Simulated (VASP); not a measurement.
# MgI2 (Cm) in VASP: further runs

Runs on MgI2. Level: r2SCAN. Tasks: electric field gradients.

Program: VASP 6.6.1. These are calculated values, not measurements. Logs are shortened: lines on timing, memory, paths and dates and some standing lists are left out, and cuts for length are marked.

**1. The cell of the first run**

Symmetry: Cm, No. 8, monoclinic system. Conventional cell: a = 7.171 Å, b = 4.140 Å, c = 6.880 Å, α = 90.00°, β = 90.00°, γ = 90.00°. Mg (site symmetry m) has 6 I at 2.80 to 3.24 Å within 3.7 Å. Within 4.3 Å of I (site symmetry m) lie 3 Mg at 2.96 to 3.24 Å and 12 I at 4.05 to 4.29 Å. I (site symmetry m) has 3 Mg at 2.80 to 2.95 Å within 3.7 Å.

**2. Electric field gradients, r2SCAN (shortest bond scaled by 1.1)**

Contents of POSCAR:

```
MgI2
1.0
    4.1400000000      0.0000000000      0.0000000000
   -2.0700000000      3.5853451717      0.0000000000
    0.0000000000      0.0000000000      6.8800000000
Mg I
1 2
Direct
    0.0333333333      0.0166666667     -0.0125000000
    0.3000000000      0.6500000000      0.2625000000
    0.6666666667      0.3333333333      0.7500000000
```

Contents of INCAR.step1:

```
  ALGO = Normal
  EDIFF = 1E-4
  ENCUT = 520
  GGA = PE
  ISMEAR = -1
  LASPH = T
  LCHARG = F
  LREAL = F
  LWAVE = T
  NBANDS = 15
  NELM = 80
  PREC = Accurate
  SIGMA = 0.03
```

Contents of INCAR.step2:

```
  ALGO = Normal
  EDIFF = 1E-8
  ENCUT = 520
  ISIF = 2
  ISMEAR = -1
  ISTART = 1
  LASPH = T
  LCHARG = F
  LEFG = T
  LMIXTAU = T
  LREAL = F
  LWAVE = F
  METAGGA = R2SCAN
  NBANDS = 15
  NELM = 80
  PREC = Accurate
  SIGMA = 0.03
```

Contents of KPOINTS:

```
k-points
0
Gamma
  7 7 4
```

Potentials or basis: VASP PAW PBE potentials, release 64 (Mg, I).

Command:

```sh
cat potpaw_PBE.64/Mg/POTCAR potpaw_PBE.64/I/POTCAR > POTCAR
cp INCAR.step1 INCAR
mpirun -np 1 vasp_std > vasp.out
cp INCAR.step2 INCAR
mpirun -np 1 vasp_std > vasp.out
```

OUTCAR:

```text
EDIFF = 1E-8
   ENCUT = 520
   ISIF = 2
   ISMEAR = -1
   ISTART = 1
   LASPH = T
   LREAL = F
   METAGGA = R2SCAN
   NELM = 80
   PREC = Accurate

 ion  position               nearest neighbor table
   1  0.033  0.017  0.987-   3 2.80   3 2.95   3 2.95   2 2.96   2 2.96   2 3.24
   2  0.300  0.650  0.263-   1 2.96   1 2.96   1 3.24
   3  0.667  0.333  0.750-   1 2.80   1 2.95   1 2.95

  LATTYP: Found a hexagonal cell.
 ALAT       =     4.1400000000
 C/A-ratio  =     1.6618357488

  Lattice vectors:

 A1 = (   4.1400000000,   0.0000000000,   0.0000000000)
 A2 = (  -2.0700000000,   3.5853451717,   0.0000000000)
 A3 = (   0.0000000000,   0.0000000000,   6.8800000000)

Analysis of symmetry for initial positions (statically):
=====================================================================
 Subroutine PRICEL returns:
 Original cell was already a primitive cell.

 Routine SETGRP: Setting up the symmetry group for a
 hexagonal supercell.

 Subroutine GETGRP returns: Found  2 space group operations
 (whereof  2 operations were pure point group operations)
 out of a pool of 24 trial point group operations.

The static configuration has the point symmetry C_1h.

Analysis of symmetry for dynamics (positions and initial velocities):
=====================================================================
 Subroutine PRICEL returns:
 Original cell was already a primitive cell.

 Routine SETGRP: Setting up the symmetry group for a
 hexagonal supercell.

 Subroutine GETGRP returns: Found  2 space group operations
 (whereof  2 operations were pure point group operations)
 out of a pool of 24 trial point group operations.

The dynamic configuration has the point symmetry C_1h.

 Subroutine INISYM returns: Found  2 space group operations
 (whereof  2 operations are pure point group operations),
 and found     1 'primitive' translations

----------------------------------------------------------------------------------------

                                     Primitive cell

  volume of cell :     102.1221

  direct lattice vectors                    reciprocal lattice vectors
     4.140000000  0.000000000  0.000000000     0.241545894  0.139456587  0.000000000
    -2.070000000  3.585345172  0.000000000     0.000000000  0.278913174  0.000000000
     0.000000000  0.000000000  6.880000000     0.000000000  0.000000000  0.145348837

  length of vectors
     4.140000000  4.140000000  6.880000000     0.278913174  0.278913174  0.145348837

  position of ions in fractional coordinates (direct lattice)
     0.033333333  0.016666667  0.987500000
     0.300000000  0.650000000  0.262500000
     0.666666667  0.333333333  0.750000000

  ion indices of the primitive-cell ions
   primitive index   ion index
                 1           1
                 2           2
                 3           3

----------------------------------------------------------------------------------------

 KPOINTS: k-points

Automatic generation of k-mesh.
 Grid dimensions read from file:
 generate k-points for:    7    7    4

 Generating k-lattice:

  Cartesian coordinates                     Fractional coordinates (reciprocal lattice)
     0.034506556  0.019922370  0.000000000     0.142857143 -0.000000000  0.000000000
     0.000000000  0.039844739  0.000000000     0.000000000  0.142857143  0.000000000
     0.000000000  0.000000000  0.036337209     0.000000000  0.000000000  0.250000000

  Length of vectors
     0.039844739  0.039844739  0.036337209

  Shift w.r.t. Gamma in fractional coordinates (k-lattice)
     0.000000000  0.000000000  0.000000000

 Subroutine IBZKPT returns following result:
 ===========================================

 Found     60 irreducible k-points:

 Following reciprocal coordinates:
            Coordinates               Weight
  0.000000  0.000000  0.000000      1.000000
  0.142857 -0.000000  0.000000      2.000000
  0.000000  0.142857  0.000000      4.000000
  0.285714 -0.000000  0.000000      2.000000
  0.000000  0.285714  0.000000      4.000000
  0.428571  0.000000  0.000000      2.000000
[... 16 lines left out ...]
  0.000000  0.285714  0.250000      4.000000
 -0.285714  0.285714  0.250000      4.000000
 [... further k-points ...]
   k-points           NKPTS =     60   k-points in BZ     NKDIM =     60   number of bands    NBANDS=     15
   number of dos      NEDOS =    301   number of ions     NIONS =      3
   total plane-waves  NPLWV =  55296
   dimension x,y,z NGX =    32 NGY =   32 NGZ =   54
   dimension x,y,z NGXF=    64 NGYF=   64 NGZF=  108
   ions per type =               1   2
   NGX,Y,Z   is equivalent  to a cutoff of  12.85, 12.85, 13.05 a.u.
   NGXF,Y,Z  is equivalent  to a cutoff of  25.70, 25.70, 26.10 a.u.
 SYSTEM =  unknown system
   PREC   = accura    normal or accurate (medium, high low for compatibility)
   ISTART =      1    job   : 0-new  1-cont  2-samecut
   ICHARG =      0    charge: 1-file 2-atom 10-const
   ISPIN  =      1    spin polarized calculation?
   LNONCOLLINEAR =      F non collinear calculations
   LSORBIT =      F    spin-orbit coupling
   LASPH  =      T    aspherical Exc in radial PAW
   ENCUT  =  520.0 eV  38.22 Ry    6.18 a.u.   7.70  7.70 12.79*2*pi/ulx,y,z
   NELM   =     80;   NELMIN=  2; NELMDL=  0     # of ELM steps
   EDIFF  = 0.1E-07   stopping-criterion for ELM
   LREAL  =      F    real-space projection
   EDIFFG = 0.1E-06   stopping-criterion for IOM
   NSW    =      0    number of steps for IOM
   IBRION =     -1    ionic relax: 0-MD 1-quasi-New 2-CG
   NFREE  =      0    steps in history (QN), initial steepest desc. (CG)
   ISIF   =      2    stress and relaxation
   ISYM   =      2    0-nonsym 1-usesym 2-fastsym
   POTIM  = 0.5000    time-step for ionic-motion
   TEBEG  =    0.0;   TEEND  =   0.0 temperature during run
   PSTRESS=    0.0 pullay stress
   NELECT =      16.0000    total number of electrons
   NUPDOWN=      -1.0000    fix difference up-down
   EMIN   =  10.00;   EMAX   =-10.00  energy-range for DOS
   EFERMI =   0.00;   METHOD = LEGACY
   ISMEAR =    -1;   SIGMA  =   0.03  broadening in eV -4-tet -1-fermi 0-gaus
   EFERMI_NEDOS =   21; number of points for ismear=-14 and -15
   IALGO  =     38    algorithm
   IMIX   =      4    mixing-type and parameters
     AMIX     =   0.40;   BMIX     =  1.00
     AMIX_MAG =   1.60;   BMIX_MAG =  1.00
  volume/ion in A,a.u.               =      34.04       229.72
  Fermi-wavevector in a.u.,A,eV,Ry     =   0.882555  1.667786 10.597613  0.778903
  Thomas-Fermi vector in A             =   2.003202
   LORBIT       =      0    0 simple, 1 ext, 2 COOP (PROOUT), +10 PAW based schemes
   METAGGA = R2SCAN    functional components
   LHFCALC =     F    Hartree Fock is set to
   AEXX    =    0.0000 exact exchange contribution
   IVDW    =     0    specifies the selected vdW correction
   LEPSILON=     F    determine dielectric tensor
   LRPA    =     F    only Hartree local field effects (RPA)
 non-spin polarized calculation
  energy-cutoff  :      520.00
  volume of cell :      102.12
 maximum number of plane-waves:      2779
   NGX = 15   NGY = 15   NGZ = 25

 number of electron      16.0000001 magnetization

 Free energy of the ion-electron system (eV)
  ---------------------------------------------------
  ext. energy  EPLUGINS =         0.00000000
  ---------------------------------------------------
  free energy    TOTEN  =       -56.80233023 eV

  energy without entropy =      -56.80233023  energy(sigma->0) =      -56.80233023

 E-fermi :   3.1050     XC(G=0):  -8.6337

 val. band max:        2.4542300541   @ k =   0.0000   0.0000   0.0000
 cond. band min:       6.0772051485   @ k =   0.0000   0.4286   0.2500
 fundamental gap:      3.6229750944
 Fermi energy:         3.1050127790

 k-point     1 :       0.0000    0.0000    0.0000
  band No.  band energies     occupation
      1     -10.4223      2.00000
      2      -9.4657      2.00000
      3      -1.5826      2.00000
      4       1.4342      2.00000
      5       1.5859      2.00000
      6       2.0531      2.00000
      7       2.2142      2.00000
      8       2.4542      2.00000
      9       6.3659      0.00000
     10       7.6360      0.00000
     11       9.4723      0.00000
     12       9.4739      0.00000
     13      10.0798      0.00000
     14      11.0734      0.00000
[... 401 lines left out ...]
      2      -9.2904      2.00000
      3      -0.8706      2.00000
      4      -0.5049      2.00000
      5       0.4527      2.00000
      6       0.9814      2.00000
      7       1.6222      2.00000
      8       1.9886      2.00000
      9       7.0851      0.00000
     10       7.8386      0.00000
     11       8.8164      0.00000
     12       9.2957      0.00000
     13       9.9120      0.00000
     14      11.3669      0.00000
     15      12.4288      0.00000

 [... further k-points ...]
[... 5 lines left out ...]
  --------------------------------------------------------------------------------------
  -------------------------------------------------------------------------------------
  Total        0.3804776      0.0649073     -0.7142881      0.2732919     -0.0932330     -0.1614844
  in kB        5.9692526      1.0183204    -11.2063519      4.2876331     -1.4627179     -2.5335035
  external PRESSURE =      -1.4062596 kB  Pullay stress =       0.0000000 kB

 VOLUME and BASIS-vectors are now :
 -----------------------------------------------------------------------------
  energy-cutoff  :      520.00
  volume of cell :      102.12
      direct lattice vectors                 reciprocal lattice vectors
     4.140000000  0.000000000  0.000000000     0.241545894  0.139456587  0.000000000
    -2.070000000  3.585345172  0.000000000     0.000000000  0.278913174  0.000000000
     0.000000000  0.000000000  6.880000000     0.000000000  0.000000000  0.145348837

 POSITION                                       TOTAL-FORCE (eV/Angst)
 -----------------------------------------------------------------------------------
      0.10350      0.05976      6.79400        -0.228111     -0.131700      0.630038
     -0.10350      2.33047      1.80600         0.092052      0.053146     -0.789053
      2.07000      1.19512      5.16000         0.136059      0.078554      0.159015
 -----------------------------------------------------------------------------------
    total drift:                                0.000064      0.000034      0.000465

  FREE ENERGIE OF THE ION-ELECTRON SYSTEM (eV)
  ---------------------------------------------------
  free  energy   TOTEN  =       -56.8023302312 eV

  energy  without entropy=      -56.8023302312  energy(sigma->0) =      -56.80233023

 Electric field gradients (V/A^2)
---------------------------------------------------------------------
 ion       V_xx      V_yy      V_zz      V_xy      V_xz      V_yz
---------------------------------------------------------------------
   1       0.782     0.214    -0.995     0.492    -0.038    -0.022
   2     -55.661    -5.047    60.708   -43.833    13.335     7.699
   3      26.617    17.564   -44.181     7.840    -9.648    -5.570
---------------------------------------------------------------------

 Electric field gradients after diagonalization (V/A^2)
 (convention: |V_zz| > |V_xx| > |V_yy|)
----------------------------------------------------------------------
 ion       V_xx      V_yy      V_zz     asymmetry (V_yy - V_xx)/ V_zz
----------------------------------------------------------------------
   1      -0.996    -0.071     1.067       0.868
   2      62.362    20.260   -82.622       0.510
   3      32.757    13.037   -45.794       0.431
----------------------------------------------------------------------

           NMR quadrupolar parameters

 Cq : quadrupolar parameter    Cq=e*Q*V_zz/h
 eta: asymmetry parameters     (V_yy - V_xx)/ V_zz
 Q  : nuclear electric quadrupole moment in mb (millibarn)
----------------------------------------------------------------------
 ion       Cq(MHz)       eta       Q (mb)
----------------------------------------------------------------------
   1       0.003       0.868       1.000
   2      -0.200       0.510       1.000
   3      -0.111       0.431       1.000
----------------------------------------------------------------------
```

It took 5.9 min on 1 thread of Intel Xeon Platinum 8488C (Sapphire Rapids), shared host; peak memory 0.3 GiB.

What came out:

| Quantity | Value |
| --- | --- |
| Free energy | -56.8023 eV |
| Pressure | -0.1 GPa |
| Largest force | 0.796 eV/Å |
| Band gap on the k mesh | 3.62 eV (least direct gap 3.91 eV) |
| Largest electric field gradient by atom | Mg +1.1; I -82.6, -45.8 V/Å² |

Forces on the atoms (eV/Å):
```
Mg  -0.228 -0.132  0.630
I    0.092  0.053 -0.789
I    0.136  0.079  0.159
```

Electric field gradients, principal values (V/Å²):
| atom | least | middle | greatest (by size) |
| --- | --- | --- | --- |
| 1 Mg | -0.071 | -0.996 | 1.067 |
| 2 I | 20.260 | 62.362 | -82.622 |
| 3 I | 13.037 | 32.757 | -45.794 |

Caveat: the cell differs from its parent crystal (shortest bond scaled by 1.1); without QUAD_EFG the Cq values of the log hold for a quadrupole moment of 1 mb, not for the nuclei; the PAW data sets were made with another functional, which shifts forces and pressure a little; spin-orbit coupling is left out, which moves the levels of the heavy elements.

(Continued in part 2 of 3.)
